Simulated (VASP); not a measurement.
# Mg2NCl (R-3m) in VASP: further runs

Runs on Mg2NCl. Level: PBE. Tasks: single point, relaxation of cell and atoms.

Program: VASP 6.6.1. These are calculated values, not measurements. Logs are shortened: lines on timing, memory, paths and dates and some standing lists are left out, and cuts for length are marked.

### Step 1. The cell of the first run

Symmetry: R-3m, No. 166, trigonal system. Conventional cell: a = 3.319 Å, b = 3.319 Å, c = 18.023 Å, α = 90.00°, β = 90.00°, γ = 120.00°. Mg (site symmetry 3m) has 3 N at 2.17 Å and 3 Cl at 2.76 Å and 3 Mg at 2.79 Å within 2.9 Å. N (site symmetry -3m) has 6 Mg at 2.17 Å within 2.9 Å. Within 3.6 Å of Cl (site symmetry -3m) lie 6 Mg at 2.76 Å and 6 Cl at 3.32 Å and 6 N at 3.56 Å.

### Step 2. Single point, PBE

Input file INCAR:

```
SYSTEM = Mg2NCl
PREC = Accurate
ENCUT = 520
EDIFF = 1E-6
ISMEAR = 0
SIGMA = 0.02
LREAL = .False.
LASPH = .True.
NELM = 60
ALGO = Normal
ISIF = 2
LWAVE = .False.
LCHARG = .True.
GGA = PE
LELF = .True.
LVHAR = .True.
NBANDS = 16
```

Input file KPOINTS:

```
Automatic mesh
0
Gamma
  12 12 12
  0 0 0
```

Input file POSCAR:

```
Mg2NCl
1.0
    1.6596678059      0.9582096545      6.0076557002
   -1.6596678059      0.9582096545      6.0076557002
    0.0000000000     -1.9164193090      6.0076557002
Mg N Cl
2 1 1
Direct
    0.2227882682      0.2227882682      0.2227882682
    0.7772117318      0.7772117318      0.7772117318
    0.5000000000      0.5000000000      0.5000000000
    0.0000000000      0.0000000000      0.0000000000
```

Potentials or basis: VASP PAW PBE potentials, release 64 (Mg, N, Cl).

The run is started by

```sh
> cat potpaw_PBE.64/Mg/POTCAR potpaw_PBE.64/N/POTCAR potpaw_PBE.64/Cl/POTCAR > POTCAR
> mpirun -np 1 vasp_std > vasp.out
```

OUTCAR:

```text
SYSTEM = Mg2NCl
   PREC = Accurate
   ENCUT = 520
   EDIFF = 1E-6
   ISMEAR = 0
   LREAL = .False.
   LASPH = .True.
   NELM = 60
   ISIF = 2
   GGA = PE

 ion  position               nearest neighbor table
   1  0.223  0.223  0.223-   3 2.17   3 2.17   3 2.17   4 2.76   4 2.76   4 2.76   2 2.79   2 2.79
                             2 2.79
   2  0.777  0.777  0.777-   3 2.17   3 2.17   3 2.17   4 2.76   4 2.76   4 2.76   1 2.79   1 2.79
                             1 2.79
   3  0.500  0.500  0.500-   1 2.17   2 2.17   1 2.17   1 2.17   2 2.17   2 2.17
   4  0.000  0.000  0.000-   2 2.76   1 2.76   2 2.76   2 2.76   1 2.76   1 2.76

  LATTYP: Found a trigonal (rhomboedric) cell.
 ALAT       =     6.3059170610
 COS(alpha) =     0.8614597949

  Lattice vectors:

 A1 = (   1.6596678059,   0.9582096545,   6.0076557002)
 A2 = (  -1.6596678059,   0.9582096545,   6.0076557002)
 A3 = (   0.0000000000,  -1.9164193090,   6.0076557002)

Analysis of symmetry for initial positions (statically):
=====================================================================
 Subroutine PRICEL returns:
 Original cell was already a primitive cell.

 Routine SETGRP: Setting up the symmetry group for a
 trigonal (rhombohedral) supercell.

 Subroutine GETGRP returns: Found 12 space group operations
 (whereof 12 operations were pure point group operations)
 out of a pool of 12 trial point group operations.

The static configuration has the point symmetry D_3d.

Analysis of symmetry for dynamics (positions and initial velocities):
=====================================================================
 Subroutine PRICEL returns:
 Original cell was already a primitive cell.

 Routine SETGRP: Setting up the symmetry group for a
 trigonal (rhombohedral) supercell.

 Subroutine GETGRP returns: Found 12 space group operations
 (whereof 12 operations were pure point group operations)
 out of a pool of 12 trial point group operations.

The dynamic configuration has the point symmetry D_3d.

 Subroutine INISYM returns: Found 12 space group operations
 (whereof 12 operations are pure point group operations),
 and found     1 'primitive' translations

----------------------------------------------------------------------------------------

                                     Primitive cell

  volume of cell :      57.3242

  direct lattice vectors                    reciprocal lattice vectors
     1.659667806  0.958209654  6.007655700     0.301265108  0.173935491  0.055484760
    -1.659667806  0.958209654  6.007655700    -0.301265108  0.173935491  0.055484760
     0.000000000 -1.916419309  6.007655700     0.000000000 -0.347870982  0.055484760

  length of vectors
     6.305917061  6.305917061  6.305917061     0.352268049  0.352268049  0.352268049

  position of ions in fractional coordinates (direct lattice)
     0.222788268  0.222788268  0.222788268
     0.777211732  0.777211732  0.777211732
     0.500000000  0.500000000  0.500000000
     0.000000000  0.000000000  0.000000000

  ion indices of the primitive-cell ions
   primitive index   ion index
                 1           1
                 2           2
                 3           3
                 4           4

----------------------------------------------------------------------------------------

 KPOINTS: Automatic mesh

Automatic generation of k-mesh.
 Grid dimensions read from file:
 generate k-points for:   12   12   12

 Generating k-lattice:

  Cartesian coordinates                     Fractional coordinates (reciprocal lattice)
     0.025105426  0.014494624  0.004623730     0.083333333 -0.000000000 -0.000000000
    -0.025105426  0.014494624  0.004623730    -0.000000000  0.083333333 -0.000000000
     0.000000000 -0.028989248  0.004623730    -0.000000000 -0.000000000  0.083333333

  Length of vectors
     0.029355671  0.029355671  0.029355671

  Shift w.r.t. Gamma in fractional coordinates (k-lattice)
     0.000000000  0.000000000  0.000000000

 Subroutine IBZKPT returns following result:
 ===========================================

 Found    189 irreducible k-points:

 Following reciprocal coordinates:
            Coordinates               Weight
  0.000000  0.000000  0.000000      1.000000
  0.083333 -0.000000 -0.000000      6.000000
  0.166667  0.000000 -0.000000      6.000000
  0.250000  0.000000  0.000000      6.000000
  0.333333  0.000000  0.000000      6.000000
  0.416667  0.000000  0.000000      6.000000
[... 16 lines left out ...]
  0.500000  0.166667 -0.000000     12.000000
 -0.416667  0.166667  0.000000     12.000000
 [... further k-points ...]
   k-points           NKPTS =    189   k-points in BZ     NKDIM =    189   number of bands    NBANDS=     16
   number of dos      NEDOS =    301   number of ions     NIONS =      4
   total plane-waves  NPLWV = 110592
   dimension x,y,z NGX =    48 NGY =   48 NGZ =   48
   dimension x,y,z NGXF=    96 NGYF=   96 NGZF=   96
   ions per type =               2   1   1
   NGX,Y,Z   is equivalent  to a cutoff of  12.65, 12.65, 12.65 a.u.
   NGXF,Y,Z  is equivalent  to a cutoff of  25.31, 25.31, 25.31 a.u.
 SYSTEM =  Mg2NCl
   PREC   = accura    normal or accurate (medium, high low for compatibility)
   ISTART =      0    job   : 0-new  1-cont  2-samecut
   ICHARG =      2    charge: 1-file 2-atom 10-const
   ISPIN  =      1    spin polarized calculation?
   LNONCOLLINEAR =      F non collinear calculations
   LSORBIT =      F    spin-orbit coupling
   LASPH  =      T    aspherical Exc in radial PAW
   ENCUT  =  520.0 eV  38.22 Ry    6.18 a.u.  11.72 11.72 11.72*2*pi/ulx,y,z
   NELM   =     60;   NELMIN=  2; NELMDL= -5     # of ELM steps
   EDIFF  = 0.1E-05   stopping-criterion for ELM
   LREAL  =      F    real-space projection
[... 7 lines left out ...]
   TEBEG  =    0.0;   TEEND  =   0.0 temperature during run
   PSTRESS=    0.0 pullay stress
   NELECT =      16.0000    total number of electrons
   NUPDOWN=      -1.0000    fix difference up-down
   EMIN   =  10.00;   EMAX   =-10.00  energy-range for DOS
   EFERMI =   0.00;   METHOD = LEGACY
   ISMEAR =     0;   SIGMA  =   0.02  broadening in eV -4-tet -1-fermi 0-gaus
   EFERMI_NEDOS =   21; number of points for ismear=-14 and -15
   IALGO  =     38    algorithm
   IMIX   =      4    mixing-type and parameters
     AMIX     =   0.40;   BMIX     =  1.00
     AMIX_MAG =   1.60;   BMIX_MAG =  1.00
  volume/ion in A,a.u.               =      14.33        96.71
  Fermi-wavevector in a.u.,A,eV,Ry     =   1.069881  2.021782 15.573847  1.144645
  Thomas-Fermi vector in A             =   2.205574
   LORBIT       =      0    0 simple, 1 ext, 2 COOP (PROOUT), +10 PAW based schemes
   GGA     = PE    functional components
   LHFCALC =     F    Hartree Fock is set to
   AEXX    =    0.0000 exact exchange contribution
   IVDW    =     0    specifies the selected vdW correction
   LEPSILON=     F    determine dielectric tensor
   LRPA    =     F    only Hartree local field effects (RPA)
 non-spin polarized calculation
 Gauss-broadening in eV      SIGMA  =   0.02
  energy-cutoff  :      520.00
  volume of cell :       57.32
 maximum number of plane-waves:      1570
   NGX = 23   NGY = 23   NGZ = 23

 number of electron      16.0000000 magnetization

 Free energy of the ion-electron system (eV)
  ---------------------------------------------------
  ext. energy  EPLUGINS =         0.00000000
  ---------------------------------------------------
  free energy    TOTEN  =       -17.80494683 eV

  energy without entropy =      -17.80494683  energy(sigma->0) =      -17.80494683

 E-fermi :   4.1229     XC(G=0):  -9.9233

 val. band max:        4.0405939670   @ k =   0.0000   0.0000   0.0000
 cond. band min:       6.2431292314   @ k =   0.0000   0.0000   0.0000
 fundamental gap:      2.2025352644
 Fermi energy:         4.1228637341

 k-point     1 :       0.0000    0.0000    0.0000
  band No.  band energies     occupation
      1     -12.4788      2.00000
      2      -8.7015      2.00000
      3      -2.2356      2.00000
      4       1.6689      2.00000
      5       1.6689      2.00000
      6       3.0154      2.00000
[... 8 lines left out ...]
     15      14.3307      0.00000
     16      14.3307      0.00000

 k-point     2 :       0.0833   -0.0000   -0.0000
  band No.  band energies     occupation
      1     -12.4274      2.00000
      2      -8.6501      2.00000
      3      -2.1507      2.00000
      4       1.3311      2.00000
      5       1.6079      2.00000
      6       3.0062      2.00000
[... 8 lines left out ...]
     15      13.7340      0.00000
     16      14.4094      0.00000

 k-point     3 :       0.1667    0.0000   -0.0000
  band No.  band energies     occupation
      1     -12.2821      2.00000
      2      -8.5045      2.00000
      3      -1.9064      2.00000
      4       0.5307      2.00000
      5       1.4481      2.00000
      6       2.6735      2.00000
[... 8 lines left out ...]
     15      14.1010      0.00000
     16      14.6918      0.00000

 k-point     4 :       0.2500    0.0000    0.0000
  band No.  band energies     occupation
      1     -12.0708      2.00000
      2      -8.2907      2.00000
      3      -1.5369      2.00000
      4      -0.3921      2.00000
      5       1.2437      2.00000
      6       1.7398      2.00000
[... 8 lines left out ...]
     15      14.0888      0.00000
     16      15.4080      0.00000

 k-point     5 :       0.3333    0.0000    0.0000
  band No.  band energies     occupation
      1     -11.8419      2.00000
      2      -8.0561      2.00000
      3      -1.2458      2.00000
      4      -1.0678      2.00000
      5       0.9263      2.00000
      6       1.0529      2.00000
[... 8 lines left out ...]
     15      13.8976      0.00000
     16      16.0096      0.00000

 k-point     6 :       0.4167    0.0000    0.0000
  band No.  band energies     occupation
      1     -11.6610      2.00000
      2      -7.8683      2.00000
      3      -1.7761      2.00000
      4      -0.7160      2.00000
      5       0.3659      2.00000
      6       0.9206      2.00000
[... 8 lines left out ...]
     15      13.7353      0.00000
     16      16.1921      0.00000

 k-point     7 :       0.5000    0.0000    0.0000
  band No.  band energies     occupation
      1     -11.5914      2.00000
      2      -7.7955      2.00000
      3      -1.9733      2.00000
      4      -0.5558      2.00000
      5       0.1615      2.00000
      6       0.8736      2.00000
[... 8 lines left out ...]
     15      13.6751      0.00000
     16      16.2049      0.00000

 k-point     8 :       0.0833    0.0833   -0.0000
  band No.  band energies     occupation
      1     -12.4268      2.00000
      2      -8.6529      2.00000
      3      -2.1375      2.00000
      4       1.3299      2.00000
      5       1.6062      2.00000
      6       2.9639      2.00000
[... 8 lines left out ...]
     15      13.7527      0.00000
     16      14.3966      0.00000

 k-point     9 :       0.1667    0.0833    0.0000
  band No.  band energies     occupation
      1     -12.3279      2.00000
      2      -8.5565      2.00000
      3      -1.9626      2.00000
      4       0.7840      2.00000
      5       1.4689      2.00000
      6       2.8211      2.00000
[... 8 lines left out ...]
     15      14.0234      0.00000
     16      14.5036      0.00000
[... 172 lines left out ...]
 k-point    19 :       0.1667    0.1667   -0.0000
  band No.  band energies     occupation
      1     -12.2801      2.00000
      2      -8.5132      2.00000
      3      -1.8658      2.00000
      4       0.5121      2.00000
      5       1.4418      2.00000
      6       2.6055      2.00000
[... 8 lines left out ...]
     15      14.0635      0.00000
     16      14.6861      0.00000

 k-point    20 :       0.2500    0.1667    0.0000
  band No.  band energies     occupation
      1     -12.1478      2.00000
      2      -8.3813      2.00000
      3      -1.6355      2.00000
      4      -0.0436      2.00000
      5       1.2194      2.00000
      6       2.1315      2.00000
[... 8 lines left out ...]
     15      14.0150      0.00000
     16      15.0830      0.00000

 k-point    21 :       0.3333    0.1667    0.0000
  band No.  band energies     occupation
      1     -11.9577      2.00000
      2      -8.1855      2.00000
      3      -1.3197      2.00000
      4      -0.6527      2.00000
      5       0.8091      2.00000
      6       1.5959      2.00000
[... 8 lines left out ...]
     15      14.6530      0.00000
     16      15.0194      0.00000

 k-point    22 :       0.4167    0.1667   -0.0000
  band No.  band energies     occupation
      1     -11.7549      2.00000
      2      -7.9706      2.00000
      3      -1.2431      2.00000
      4      -0.9432      2.00000
      5       0.3806      2.00000
      6       1.1186      2.00000
[... 8 lines left out ...]
     15      14.7054      0.00000
     16      15.6029      0.00000

 k-point    23 :       0.5000    0.1667   -0.0000
  band No.  band energies     occupation
      1     -11.5968      2.00000
      2      -7.7989      2.00000
      3      -1.6151      2.00000
      4      -0.6926      2.00000
      5       0.0840      2.00000
      6       0.7541      2.00000
[... 8 lines left out ...]
     15      14.9822      0.00000
     16      15.8615      0.00000

 k-point    24 :      -0.4167    0.1667    0.0000
  band No.  band energies     occupation
      1     -11.5372      2.00000
      2      -7.7311      2.00000
      3      -1.7503      2.00000
      4      -0.5758      2.00000
      5      -0.0102      2.00000
      6       0.5598      2.00000
[... 8 lines left out ...]
     15      15.0577      0.00000
     16      15.8371      0.00000

 [... further k-points ...]

------------------------ aborting loop because EDIFF is reached ----------------------------------------

  FORCE on cell =-STRESS in cart. coord.  units (eV):
  Direction    XX          YY          ZZ          XY          YZ          ZX
  --------------------------------------------------------------------------------------
  -------------------------------------------------------------------------------------
  Total       -0.1063932     -0.1063932     -0.1642239      0.0000000      0.0000000      0.0000000
  in kB       -2.9736260     -2.9736260     -4.5899613      0.0000000      0.0000000      0.0000000
  external PRESSURE =      -3.5124044 kB  Pullay stress =       0.0000000 kB

 VOLUME and BASIS-vectors are now :
 -----------------------------------------------------------------------------
  energy-cutoff  :      520.00
  volume of cell :       57.32
      direct lattice vectors                 reciprocal lattice vectors
     1.659667806  0.958209654  6.007655700     0.301265108  0.173935491  0.055484760
    -1.659667806  0.958209654  6.007655700    -0.301265108  0.173935491  0.055484760
     0.000000000 -1.916419309  6.007655700     0.000000000 -0.347870982  0.055484760

 POSITION                                       TOTAL-FORCE (eV/Angst)
 -----------------------------------------------------------------------------------
      0.00000      0.00000      4.01531         0.000000      0.000000     -0.052869
      0.00000      0.00000     14.00766         0.000000     -0.000000      0.052869
      0.00000      0.00000      9.01148         0.000000     -0.000000     -0.000000
      0.00000      0.00000      0.00000        -0.000000     -0.000000     -0.000000
 -----------------------------------------------------------------------------------
    total drift:                                0.000000      0.000000     -0.000000

  FREE ENERGIE OF THE ION-ELECTRON SYSTEM (eV)
  ---------------------------------------------------
  free  energy   TOTEN  =       -17.8049468297 eV

  energy  without entropy=      -17.8049468297  energy(sigma->0) =      -17.80494683
```

Wall time 7.4 min (1 thread of Intel Xeon 6975P-C, shared host); peak memory 0.44 GiB.

Results:

* Free energy: -17.8049 eV
* Pressure: -0.4 GPa
* Largest force: 0.053 eV/Å
* Band gap on the k mesh: 2.20 eV

Forces on the atoms (eV/Å):
```
Mg   0.000  0.000 -0.053
Mg   0.000  0.000  0.053
N    0.000  0.000  0.000
Cl   0.000  0.000  0.000
```

A k mesh can miss the band edges.

[end of part 1 of 2]
